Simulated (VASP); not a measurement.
# PtCl (P6_3mc) in VASP: single point with PBE

Aim: the single point of PtCl with PBE.

Program: VASP 6.6.1. These are calculated values, not measurements. Logs are shortened: lines on timing, memory, paths and dates and some standing lists are left out, and cuts for length are marked.

**1. The cell of the first run**

The structure is hexagonal, space group P6_3mc (No. 186). The conventional cell has a = 4.025 Å, b = 4.025 Å, c = 6.446 Å, α = 90.00°, β = 90.00°, γ = 120.00°. Within 3.2 Å of Pt (site symmetry 3m) lie 4 Cl at 2.44 to 2.46 Å. Cl (site symmetry 3m) has 4 Pt at 2.44 to 2.46 Å within 3.2 Å.

**2. Single point, PBE, collinear spin**

INCAR reads:

```
  PREC = Accurate
  ENCUT = 500
  EDIFF = 1E-6
  ISMEAR = 0
  SIGMA = 0.1
  LREAL = F
  LASPH = T
  NELM = 200
  ALGO = Normal
  ISIF = 2
  LWAVE = F
  LCHARG = F
  ISPIN = 2
  MAGMOM = 1 1 0 0
  LORBIT = 11
  LMAXMIX = 4
  GGA = PE
  NBANDS = 29
  GGA_COMPAT = F
```

KPOINTS reads:

```
regular mesh
0
Gamma
  6 6 4
```

POSCAR reads:

```
PtCl
1.0
    4.0248475206      0.0000000000      0.0000000000
   -2.0124237603      3.4856201992      0.0000000000
    0.0000000000      0.0000000000      6.4456545064
Pt Cl
2 2
Direct
    0.3333333333      0.6666666667      0.0000000000
    0.6666666667      0.3333333333      0.5000000000
    0.3333333333      0.6666666667      0.3821000000
    0.6666666667      0.3333333333      0.8821000000
```

Potentials or basis: VASP PAW PBE potentials, release 64 (Pt, Cl).

Started as:

```bash
> cat potpaw_PBE.64/Pt/POTCAR potpaw_PBE.64/Cl/POTCAR > POTCAR
> mpirun -np 1 vasp_std > vasp.out
```

OUTCAR:

```text
PREC = Accurate
   ENCUT = 500
   EDIFF = 1E-6
   ISMEAR = 0
   LREAL = F
   LASPH = T
   NELM = 200
   ISIF = 2
   ISPIN = 2
   LORBIT = 11
   GGA = PE

 ion  position               nearest neighbor table
   1  0.333  0.667  0.000-   4 2.44   4 2.44   4 2.44   3 2.46
   2  0.667  0.333  0.500-   3 2.44   3 2.44   3 2.44   4 2.46
   3  0.333  0.667  0.382-   2 2.44   2 2.44   2 2.44   1 2.46
   4  0.667  0.333  0.882-   1 2.44   1 2.44   1 2.44   2 2.46

  LATTYP: Found a hexagonal cell.
 ALAT       =     4.0248475206
 C/A-ratio  =     1.6014655148

  Lattice vectors:

 A1 = (   4.0248475206,   0.0000000000,   0.0000000000)
 A2 = (  -2.0124237603,   3.4856201992,   0.0000000000)
 A3 = (   0.0000000000,   0.0000000000,   6.4456545064)

Analysis of symmetry for initial positions (statically):
=====================================================================
 Subroutine PRICEL returns:
 Original cell was already a primitive cell.

 Routine SETGRP: Setting up the symmetry group for a
 hexagonal supercell.

 Subroutine GETGRP returns: Found 12 space group operations
 (whereof  6 operations were pure point group operations)
 out of a pool of 24 trial point group operations.

The static configuration has the point symmetry C_3v.
 The point group associated with its full space group is C_6v.

Analysis of symmetry for dynamics (positions and initial velocities):
=====================================================================
 Subroutine PRICEL returns:
 Original cell was already a primitive cell.

 Routine SETGRP: Setting up the symmetry group for a
 hexagonal supercell.

 Subroutine GETGRP returns: Found 12 space group operations
 (whereof  6 operations were pure point group operations)
 out of a pool of 24 trial point group operations.

The dynamic configuration has the point symmetry C_3v.
 The point group associated with its full space group is C_6v.

Analysis of structural, dynamic, and magnetic symmetry:
=====================================================================
 Subroutine PRICEL returns:
 Original cell was already a primitive cell.

 Routine SETGRP: Setting up the symmetry group for a
 hexagonal supercell.

 Subroutine GETGRP returns: Found 12 space group operations
 (whereof  6 operations were pure point group operations)
 out of a pool of 24 trial point group operations.

The overall configuration has the point symmetry C_3v.
 The point group associated with its full space group is C_6v.

 Subroutine INISYM returns: Found 12 space group operations
 (whereof  6 operations are pure point group operations),
 and found     1 'primitive' translations

----------------------------------------------------------------------------------------

                                     Primitive cell

  volume of cell :      90.4267

  direct lattice vectors                    reciprocal lattice vectors
     4.024847521  0.000000000  0.000000000     0.248456617  0.143446495  0.000000000
    -2.012423760  3.485620199  0.000000000     0.000000000  0.286892990  0.000000000
     0.000000000  0.000000000  6.445654506     0.000000000  0.000000000  0.155143283

  length of vectors
     4.024847521  4.024847521  6.445654506     0.286892990  0.286892990  0.155143283

  position of ions in fractional coordinates (direct lattice)
     0.333333333  0.666666667  0.000000000
     0.666666667  0.333333333  0.500000000
     0.333333333  0.666666667  0.382100000
     0.666666667  0.333333333  0.882100000

  ion indices of the primitive-cell ions
   primitive index   ion index
                 1           1
                 2           2
                 3           3
                 4           4

----------------------------------------------------------------------------------------

 KPOINTS: regular mesh

Automatic generation of k-mesh.
 Grid dimensions read from file:
 generate k-points for:    6    6    4

 Generating k-lattice:

  Cartesian coordinates                     Fractional coordinates (reciprocal lattice)
     0.041409436  0.023907749  0.000000000     0.166666667  0.000000000  0.000000000
     0.000000000  0.047815498  0.000000000     0.000000000  0.166666667  0.000000000
     0.000000000  0.000000000  0.038785821     0.000000000  0.000000000  0.250000000

  Length of vectors
     0.047815498  0.047815498  0.038785821

  Shift w.r.t. Gamma in fractional coordinates (k-lattice)
     0.000000000  0.000000000  0.000000000

 Subroutine IBZKPT returns following result:
 ===========================================

 Found     21 irreducible k-points:

 Following reciprocal coordinates:
            Coordinates               Weight
  0.000000  0.000000  0.000000      1.000000
  0.166667 -0.000000  0.000000      6.000000
  0.333333 -0.000000  0.000000      6.000000
  0.500000  0.000000  0.000000      3.000000
  0.166667  0.166667  0.000000      6.000000
  0.333333  0.166667  0.000000     12.000000
[... 13 lines left out ...]
  0.333333  0.166667  0.500000     12.000000
  0.333333  0.333333  0.500000      2.000000
   k-points           NKPTS =     21   k-points in BZ     NKDIM =     21   number of bands    NBANDS=     29
   number of dos      NEDOS =    301   number of ions     NIONS =      4
   total plane-waves  NPLWV =  43200
   dimension x,y,z NGX =    30 NGY =   30 NGZ =   48
   dimension x,y,z NGXF=    60 NGYF=   60 NGZF=   96
   ions per type =               2   2
   NGX,Y,Z   is equivalent  to a cutoff of  12.39, 12.39, 12.38 a.u.
   NGXF,Y,Z  is equivalent  to a cutoff of  24.78, 24.78, 24.76 a.u.
 SYSTEM =  unknown system
   PREC   = accura    normal or accurate (medium, high low for compatibility)
   ISTART =      0    job   : 0-new  1-cont  2-samecut
   ICHARG =      2    charge: 1-file 2-atom 10-const
   ISPIN  =      2    spin polarized calculation?
   LNONCOLLINEAR =      F non collinear calculations
   LSORBIT =      F    spin-orbit coupling
   LASPH  =      T    aspherical Exc in radial PAW
   ENCUT  =  500.0 eV  36.75 Ry    6.06 a.u.   7.34  7.34 11.75*2*pi/ulx,y,z
   NELM   =    200;   NELMIN=  2; NELMDL= -5     # of ELM steps
   EDIFF  = 0.1E-05   stopping-criterion for ELM
   LREAL  =      F    real-space projection
   EDIFFG = 0.1E-04   stopping-criterion for IOM
   NSW    =      0    number of steps for IOM
   IBRION =     -1    ionic relax: 0-MD 1-quasi-New 2-CG
   NFREE  =      0    steps in history (QN), initial steepest desc. (CG)
   ISIF   =      2    stress and relaxation
   ISYM   =      2    0-nonsym 1-usesym 2-fastsym
   POTIM  = 0.5000    time-step for ionic-motion
   TEBEG  =    0.0;   TEEND  =   0.0 temperature during run
   PSTRESS=    0.0 pullay stress
   NELECT =      34.0000    total number of electrons
   NUPDOWN=      -1.0000    fix difference up-down
   EMIN   =  10.00;   EMAX   =-10.00  energy-range for DOS
   EFERMI =   0.00;   METHOD = LEGACY
   ISMEAR =     0;   SIGMA  =   0.10  broadening in eV -4-tet -1-fermi 0-gaus
   EFERMI_NEDOS =   21; number of points for ismear=-14 and -15
   IALGO  =     38    algorithm
   IMIX   =      4    mixing-type and parameters
     AMIX     =   0.40;   BMIX     =  1.00
     AMIX_MAG =   1.60;   BMIX_MAG =  1.00
  volume/ion in A,a.u.               =      22.61       152.56
  Fermi-wavevector in a.u.,A,eV,Ry     =   1.181596  2.232892 18.996030  1.396169
  Thomas-Fermi vector in A             =   2.317866
   LORBIT       =     11    0 simple, 1 ext, 2 COOP (PROOUT), +10 PAW based schemes
   GGA     = PE    functional components
   LHFCALC =     F    Hartree Fock is set to
   AEXX    =    0.0000 exact exchange contribution
   IVDW    =     0    specifies the selected vdW correction
   LEPSILON=     F    determine dielectric tensor
   LRPA    =     F    only Hartree local field effects (RPA)
 spin polarized calculation
 Gauss-broadening in eV      SIGMA  =   0.10
  energy-cutoff  :      500.00
  volume of cell :       90.43
 maximum number of plane-waves:      2340
 NGX is ok and might be reduce to    30

 number of electron      33.9999993 magnetization       0.0007419

 Free energy of the ion-electron system (eV)
  ---------------------------------------------------
  ext. energy  EPLUGINS =         0.00000000
  ---------------------------------------------------
  free energy    TOTEN  =       -12.97283664 eV

  energy without entropy =      -12.94816560  energy(sigma->0) =      -12.96050112

 E-fermi :   4.7410     XC(G=0):  -9.7843

 val. band max:        4.7294842497   @ k =   0.0000   0.0000   0.0000
 cond. band min:       4.7689510047   @ k =   0.3333   0.1667   0.0000
 fundamental gap:      0.0394667550
 Fermi energy:         4.7409773413

 spin component 1

 k-point     1 :       0.0000    0.0000    0.0000
  band No.  band energies     occupation
      1     -12.7229      1.00000
      2     -12.3895      1.00000
      3      -2.0135      1.00000
      4      -1.5324      1.00000
      5      -1.5324      1.00000
      6      -1.3872      1.00000
[... 639 lines left out ...]
      6      -1.4242      1.00000
[... 21 lines left out ...]
     28      15.0457      0.00000
     29      16.8162      0.00000
 Fermi energy:         4.7409773413

 spin component 2

 k-point     1 :       0.0000    0.0000    0.0000
  band No.  band energies     occupation
      1     -12.7228      1.00000
      2     -12.3894      1.00000
      3      -2.0133      1.00000
      4      -1.5323      1.00000
      5      -1.5323      1.00000
      6      -1.3870      1.00000
[... 661 lines left out ...]
     28      15.0458      0.00000
     29      16.8163      0.00000

------------------------ aborting loop because EDIFF is reached ----------------------------------------

  FORCE on cell =-STRESS in cart. coord.  units (eV):
  Direction    XX          YY          ZZ          XY          YZ          ZX
  --------------------------------------------------------------------------------------
  -------------------------------------------------------------------------------------
  Total       -0.0451177     -0.0451177      0.6382675      0.0000000      0.0000000      0.0000000
  in kB       -0.7993951     -0.7993951     11.3088067      0.0000000      0.0000000      0.0000000
  external PRESSURE =       3.2366722 kB  Pullay stress =       0.0000000 kB

 VOLUME and BASIS-vectors are now :
 -----------------------------------------------------------------------------
  energy-cutoff  :      500.00
  volume of cell :       90.43
      direct lattice vectors                 reciprocal lattice vectors
     4.024847521  0.000000000  0.000000000     0.248456617  0.143446495  0.000000000
    -2.012423760  3.485620199  0.000000000     0.000000000  0.286892990  0.000000000
     0.000000000  0.000000000  6.445654506     0.000000000  0.000000000  0.155143283

 POSITION                                       TOTAL-FORCE (eV/Angst)
 -----------------------------------------------------------------------------------
     -0.00000      2.32375      0.00000         0.000000     -0.000000      0.168741
      2.01242      1.16187      3.22283        -0.000000      0.000000      0.168741
     -0.00000      2.32375      2.46288         0.000000      0.000000     -0.168741
      2.01242      1.16187      5.68571         0.000000     -0.000000     -0.168741
 -----------------------------------------------------------------------------------
    total drift:                               -0.000000      0.000000     -0.000235

  FREE ENERGIE OF THE ION-ELECTRON SYSTEM (eV)
  ---------------------------------------------------
  free  energy   TOTEN  =       -12.9728366355 eV

  energy  without entropy=      -12.9481656040  energy(sigma->0) =      -12.96050112

 total charge

# of ion       s       p       d       tot
------------------------------------------
    1        0.452   0.342   8.284   9.077
    2        0.452   0.342   8.284   9.077
    3        1.614   3.342   0.000   4.956
    4        1.614   3.342   0.000   4.956
--------------------------------------------------
tot          4.131   7.368  16.568  28.067

 magnetization (x)

# of ion       s       p       d       tot
------------------------------------------
    1        0.000   0.000   0.000   0.000
    2        0.000   0.000   0.000   0.000
    3        0.000   0.000   0.000   0.000
    4        0.000   0.000   0.000   0.000
--------------------------------------------------
tot          0.000   0.000   0.000   0.000
```

Wall time 95 s (1 thread of Intel Xeon 8481C, shared host); peak memory 0.27 GiB.

Results:

```
Free energy                                           : -12.9728 eV
Pressure                                              : 0.3 GPa
Largest force                                         : 0.169 eV/Å
Band gap on the k mesh                                : zero (filled and empty bands overlap)
Net moment                                            : 0.00 μB per cell
Valence electrons inside the program's atomic spheres : Pt 9.08; Cl 4.96
```

Forces in eV/Å, atoms in the order of the input:
```
Pt   0.000  0.000  0.169
Pt   0.000  0.000  0.169
Cl   0.000  0.000 -0.169
Cl   0.000  0.000 -0.169
```

Stress tensor (GPa, compression positive):
```
-0.08  0.00  0.00
 0.00 -0.08  0.00
 0.00  0.00  1.13
```

Levels at points of the mesh, in eV from the Fermi level:
Spin up:
| k point | band 15 | band 16 | band 17 | band 18 | band 19 | band 20 |
| --- | --- | --- | --- | --- | --- | --- |
| (0.00, 0.00, 0.00) | -0.01 | -0.01 | 0.54 | 0.99 | 0.99 | 1.89 |
| (0.50, 0.00, 0.00) | -1.17 | -0.96 | -0.16 | -0.05 | 2.59 | 3.98 |
| (0.00, 0.00, 0.50) | 0.43 | 0.43 | 0.43 | 0.43 | 1.22 | 1.22 |
| (0.50, 0.00, 0.50) | -0.60 | -0.60 | -0.59 | -0.59 | 3.18 | 3.18 |
Spin down:
```
           k point  band 13  band 14  band 15  band 16  band 17  band 18  band 19  band 20  band 21  band 22
(0.00, 0.00, 0.00)    -1.62    -0.57    -0.01    -0.01     0.54     0.99     0.99     1.89     6.22     7.16
(0.50, 0.00, 0.00)    -1.65    -1.51    -1.17    -0.96    -0.16    -0.05     2.59     3.98     5.30     5.68
(0.00, 0.00, 0.50)    -0.54    -0.54     0.43     0.43     0.43     0.43     1.22     1.22     5.70     5.70
(0.50, 0.00, 0.50)    -1.74    -1.74    -0.60    -0.60    -0.59    -0.59     3.18     3.18     5.43     5.43
```

Caveat: spin-orbit coupling is left out, which moves the levels of the heavy elements.

The gap in the log of VASP goes by the Fermi energy; the results here count the filled bands.